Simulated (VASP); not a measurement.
# BaZrO3 (Pm-3m) in VASP: further runs, part 2 of 2

VASP 6.6.1. Earlier steps stand in the parts before.

## Step 4: Single point, PBE

Contents of INCAR:

```
SYSTEM = BaZrO3
  ALGO = Normal
  EDIFF = 1E-6
  ENCUT = 600
  GGA = PE
  GGA_COMPAT = .FALSE.
  ISIF = 2
  ISMEAR = 1
  LASPH = .TRUE.
  LCHARG = .TRUE.
  LELF = .TRUE.
  LREAL = .FALSE.
  LVHAR = .TRUE.
  LWAVE = .FALSE.
  NBANDS = 28
  NELM = 120
  PREC = Accurate
  SIGMA = 0.05
```

Contents of KPOINTS:

```
k-points
0
G
  4 4 4
  0 0 0
```

Contents of POSCAR:

```
BaZrO3
1.0
    4.2053548701      0.0000000000      0.0000000000
    0.0000000000      4.2053548701      0.0000000000
    0.0000000000      0.0000000000      4.2053548701
Ba Zr O
1 1 3
Direct
    0.0000000000      0.0000000000      0.0000000000
    0.5000000000      0.5000000000      0.5000000000
    0.5000000000      0.5000000000      0.0000000000
    0.5000000000      0.0000000000      0.5000000000
    0.0000000000      0.5000000000      0.5000000000
```

Potentials or basis: VASP PAW PBE potentials, release 64 (Ba_sv, Zr_sv, O).

Command:

```sh
cat potpaw_PBE.64/Ba_sv/POTCAR potpaw_PBE.64/Zr_sv/POTCAR potpaw_PBE.64/O/POTCAR > POTCAR
mpirun -np 1 vasp_std > vasp.out
```

OUTCAR:

```text
SYSTEM = BaZrO3
   EDIFF = 1E-6
   ENCUT = 600
   GGA = PE
   ISIF = 2
   ISMEAR = 1
   LASPH = .TRUE.
   LREAL = .FALSE.
   NELM = 120
   PREC = Accurate

 ion  position               nearest neighbor table
   1  0.000  0.000  0.000-   3 2.97   4 2.97   5 2.97   4 2.97   5 2.97   3 2.97   5 2.97   5 2.97
                             3 2.97   4 2.97   4 2.97   3 2.97   2 3.64   2 3.64   2 3.64   2 3.64
   2  0.500  0.500  0.500-   3 2.10   4 2.10   5 2.10   3 2.10   4 2.10   5 2.10   1 3.64   1 3.64
                             1 3.64   1 3.64   1 3.64   1 3.64   1 3.64   1 3.64
   3  0.500  0.500  0.000-   2 2.10   2 2.10   1 2.97   1 2.97   1 2.97   1 2.97
   4  0.500  0.000  0.500-   2 2.10   2 2.10   1 2.97   1 2.97   1 2.97   1 2.97
   5  0.000  0.500  0.500-   2 2.10   2 2.10   1 2.97   1 2.97   1 2.97   1 2.97

  LATTYP: Found a simple cubic cell.
 ALAT       =     4.2053548701

  Lattice vectors:

 A1 = (   4.2053548701,   0.0000000000,   0.0000000000)
 A2 = (   0.0000000000,   4.2053548701,   0.0000000000)
 A3 = (   0.0000000000,   0.0000000000,   4.2053548701)

Analysis of symmetry for initial positions (statically):
=====================================================================
 Subroutine PRICEL returns:
 Original cell was already a primitive cell.

 Routine SETGRP: Setting up the symmetry group for a
 simple cubic supercell.

 Subroutine GETGRP returns: Found 48 space group operations
 (whereof 48 operations were pure point group operations)
 out of a pool of 48 trial point group operations.

The static configuration has the point symmetry O_h .

Analysis of symmetry for dynamics (positions and initial velocities):
=====================================================================
 Subroutine PRICEL returns:
 Original cell was already a primitive cell.
[... 116 lines left out ...]
   IALGO  =     38    algorithm
   IMIX   =      4    mixing-type and parameters
     AMIX     =   0.40;   BMIX     =  1.00
     AMIX_MAG =   1.60;   BMIX_MAG =  1.00
  volume/ion in A,a.u.               =      14.87       100.38
  Fermi-wavevector in a.u.,A,eV,Ry     =   1.331350  2.515886 24.116222  1.772492
  Thomas-Fermi vector in A             =   2.460368
   LORBIT       =      0    0 simple, 1 ext, 2 COOP (PROOUT), +10 PAW based schemes
   GGA     = PE    functional components
   LHFCALC =     F    Hartree Fock is set to
   AEXX    =    0.0000 exact exchange contribution
   IVDW    =     0    specifies the selected vdW correction
   LEPSILON=     F    determine dielectric tensor
   LRPA    =     F    only Hartree local field effects (RPA)
 non-spin polarized calculation
 Methfessel and Paxton  Order N= 1 SIGMA  =   0.05
  energy-cutoff  :      600.00
  volume of cell :       74.37
 maximum number of plane-waves:      2517
 NGX is ok and might be reduce to    36
   NGX = 17   NGY = 17   NGZ = 17

 number of electron      40.0000015 magnetization

 Free energy of the ion-electron system (eV)
  ---------------------------------------------------
  ext. energy  EPLUGINS =         0.00000000
  ---------------------------------------------------
  free energy    TOTEN  =       -41.70381555 eV

  energy without entropy =      -41.70431940  energy(sigma->0) =      -41.70398350

 E-fermi :   3.7508     XC(G=0): -10.7205

 val. band max:        3.7195572494   @ k =   0.5000   0.5000   0.5000
 cond. band min:       6.8813715573   @ k =   0.0000   0.0000   0.0000
 fundamental gap:      3.1618143078
 Fermi energy:         3.7508386538

 k-point     1 :       0.0000    0.0000    0.0000
  band No.  band energies     occupation
      1     -43.3728      2.00000
      2     -21.6278      2.00000
      3     -21.5199      2.00000
      4     -21.5199      2.00000
      5     -21.5199      2.00000
      6     -12.6349      2.00000
[... 299 lines left out ...]
     27      12.7965      0.00000
     28      12.7965      0.00000

------------------------ aborting loop because EDIFF is reached ----------------------------------------

  FORCE on cell =-STRESS in cart. coord.  units (eV):
  Direction    XX          YY          ZZ          XY          YZ          ZX
  --------------------------------------------------------------------------------------
  -------------------------------------------------------------------------------------
  Total        1.5227492      1.5227492      1.5227492      0.0000000      0.0000000     -0.0000000
  in kB       32.8043182     32.8043182     32.8043182      0.0000000      0.0000000     -0.0000000
  external PRESSURE =      32.8043182 kB  Pullay stress =       0.0000000 kB

 VOLUME and BASIS-vectors are now :
 -----------------------------------------------------------------------------
  energy-cutoff  :      600.00
  volume of cell :       74.37
      direct lattice vectors                 reciprocal lattice vectors
     4.205354870  0.000000000  0.000000000     0.237792061  0.000000000  0.000000000
     0.000000000  4.205354870  0.000000000     0.000000000  0.237792061  0.000000000
     0.000000000  0.000000000  4.205354870     0.000000000  0.000000000  0.237792061

 POSITION                                       TOTAL-FORCE (eV/Angst)
 -----------------------------------------------------------------------------------
      0.00000      0.00000      0.00000         0.000000      0.000000      0.000000
      2.10268      2.10268      2.10268         0.000000      0.000000      0.000000
      2.10268      2.10268      0.00000         0.000000      0.000000      0.000000
      2.10268      0.00000      2.10268         0.000000      0.000000      0.000000
      0.00000      2.10268      2.10268         0.000000      0.000000      0.000000
 -----------------------------------------------------------------------------------
    total drift:                                0.000000      0.000000      0.000000

  FREE ENERGIE OF THE ION-ELECTRON SYSTEM (eV)
  ---------------------------------------------------
  free  energy   TOTEN  =       -41.7038155509 eV

  energy  without entropy=      -41.7043193984  energy(sigma->0) =      -41.70398350
```

It took 25 s on 1 thread of Intel Xeon 8481C, shared host; peak memory 0.21 GiB.

Results:

```
Free energy            : -41.7038 eV
Pressure               : 3.3 GPa
Band gap on the k mesh : 3.16 eV (least direct gap 3.40 eV)
```

Caveat: the cell stands under pressure; spin-orbit coupling is left out, which moves the levels of the heavy elements. A k mesh can miss the band edges.

## Step 5: Single point, PBE

Contents of INCAR:

```
ALGO     = Normal         # electronic algorithm
EDIFF    = 1E-6           # SCF threshold, eV
ENCUT    = 600            # plane-wave cutoff, eV
GGA      = PE             # functional
GGA_COMPAT= False        
ISIF     = 2              # what is computed and relaxed
ISMEAR   = 0              # smearing method
LASPH    = True           # aspherical terms in the spheres
LCHARG   = False          # write CHGCAR
LREAL    = False          # projectors in reciprocal space
LWAVE    = False          # write WAVECAR
NBANDS   = 28             # bands
NELM     = 120            # most SCF steps
PREC     = Accurate       # precision mode
SIGMA    = 0.01           # smearing width, eV
```

Contents of KPOINTS:

```
Automatic mesh
0
Gamma
  4 4 4
  0.5 0.5 0.5
```

POSCAR is that of step 4.

Command:

```sh
cat potpaw_PBE.64/Ba_sv/POTCAR potpaw_PBE.64/Zr_sv/POTCAR potpaw_PBE.64/O/POTCAR > POTCAR
mpirun -np 1 vasp_std > vasp.out
```

Run time: 18 s. Hardware: 1 thread of Intel Xeon 8481C, shared host; peak memory 0.21 GiB.

Results (log left out):

* Free energy: -41.7237 eV
* Pressure: 3.2 GPa
* Band gap on the k mesh: 3.97 eV (least direct gap 4.39 eV)

Levels at points of the mesh, in eV from the valence-band top:
| k point | band 18 | band 19 | band 20 | band 21 | band 22 | band 23 |
| --- | --- | --- | --- | --- | --- | --- |
| (0.12, 0.12, 0.12) | -0.68 | -0.42 | -0.42 | 3.97 | 3.97 | 4.00 |

Caveat: the cell stands under pressure; spin-orbit coupling is left out, which moves the levels of the heavy elements; a shifted mesh leaves out Γ, where band edges can lie. A k mesh can miss the band edges.

## Step 6: Single point, PBE

Contents of INCAR:

```
  PREC = Accurate
  ENCUT = 600
  EDIFF = 1E-6
  ISMEAR = 0
  SIGMA = 0.001
  LREAL = F
  LASPH = T
  NELM = 120
  ALGO = Normal
  ISIF = 2
  LWAVE = F
  LCHARG = F
  GGA = PE
  NBANDS = 28
  GGA_COMPAT = F
```

Contents of KPOINTS:

```
Automatic mesh
0
Gamma
  4 4 4
```

POSCAR is that of step 5.

Potentials or basis: VASP PAW PBE potentials, release 64 (Ba_sv, Zr_sv, O).

Command:

```sh
cat potpaw_PBE.64/Ba_sv/POTCAR potpaw_PBE.64/Zr_sv/POTCAR potpaw_PBE.64/O/POTCAR > POTCAR
mpirun -np 1 vasp_std > vasp.out
```

It took 32 s on 1 thread of Intel Xeon 8481C, shared host; peak memory 0.21 GiB.

Results (log left out):

* Free energy: -41.7041 eV
* Pressure: 3.3 GPa
* Band gap on the k mesh: 3.16 eV (least direct gap 3.40 eV)

Levels at points of the mesh, in eV from the valence-band top:
```tsv
k point	band 17	band 18	band 19	band 20	band 21	band 22	band 23	band 24
(0.00, 0.00, 0.00)	-0.97	-0.24	-0.24	-0.24	3.16	3.16	3.16	4.64
(0.50, 0.00, 0.00)	-1.72	-1.65	-0.47	-0.47	3.60	5.64	5.64	6.39
(0.50, 0.50, 0.00)	-0.93	-0.93	-0.81	-0.08	5.61	5.61	6.39	6.44
(0.50, 0.50, 0.50)	-2.53	0.00	0.00	0.00	5.94	5.94	5.94	6.91
```

Caveat: the cell stands under pressure; spin-orbit coupling is left out, which moves the levels of the heavy elements.

## Step 7: Single point, PBE

Contents of INCAR:

```
SYSTEM = BaZrO3
ALGO = Normal ; EDIFF = 1E-6
ENCUT = 600 ; GGA = PE
GGA_COMPAT = .False. ; ISIF = 2
ISMEAR = -1 ; LASPH = .True.
LCHARG = .False. ; LREAL = .False.
LWAVE = .False. ; NBANDS = 28
NELM = 120 ; PREC = Accurate
SIGMA = 0.5
```

Contents of KPOINTS:

```
k-points
0
Gamma
  4 4 4
  0 0 0
```

POSCAR is that of step 6.

Command:

```sh
cat potpaw_PBE.64/Ba_sv/POTCAR potpaw_PBE.64/Zr_sv/POTCAR potpaw_PBE.64/O/POTCAR > POTCAR
mpirun -np 1 vasp_std > vasp.out
```

It took 26 s on 1 thread of Intel Xeon 8481C, shared host; peak memory 0.21 GiB.

It converged, with:

| Property | Result |
| --- | --- |
| Free energy | -41.7442 eV |
| Pressure | 3.6 GPa |
| Band gap on the k mesh | 3.21 eV (least direct gap 3.44 eV) |

Levels at points of the mesh, in eV from the valence-band top:
```csv
k point,band 18,band 19,band 20,band 21,band 22,band 23
"(0.00, 0.00, 0.00)",-0.23,-0.23,-0.23,3.21,3.21,3.21
"(0.50, 0.00, 0.00)",-1.65,-0.46,-0.46,3.65,5.68,5.68
"(0.50, 0.50, 0.00)",-0.93,-0.80,-0.08,5.65,5.65,6.43
"(0.50, 0.50, 0.50)",0.00,0.00,0.00,5.95,5.95,5.95
```

Caveat: the cell stands under pressure; so wide a smearing shifts energies and pressures; spin-orbit coupling is left out, which moves the levels of the heavy elements. A k mesh can miss the band edges.

## Step 8: Overview

```csv
k mesh,smearing,gap on the mesh (eV),pressure (GPa)
4 × 4 × 4,gaussian 0.01 eV,3.16,3.3
4 × 4 × 4,methfessel-paxton 0.2 eV,3.16,3.3
4 × 4 × 4,methfessel-paxton 0.05 eV,3.16,3.3
"4 × 4 × 4, shifted",gaussian 0.01 eV,3.97,3.2
4 × 4 × 4,gaussian 0.001 eV,3.16,3.3
4 × 4 × 4,fermi-dirac 0.5 eV,3.21,3.6
```

Alike in all rows: task single point; level PBE; potentials or basis VASP PAW PBE potentials, release 64 (Ba_sv, Zr_sv, O); no spin polarisation; cell as given; cutoff (eV) 600.

Caveats: the cell stands under pressure; spin-orbit coupling is left out, which moves the levels of the heavy elements; a shifted mesh leaves out Γ, where band edges can lie (at least some runs); so wide a smearing shifts energies and pressures (at least some runs).

Total energies depend on the potentials used, so only differences within one code and one set of settings carry meaning.
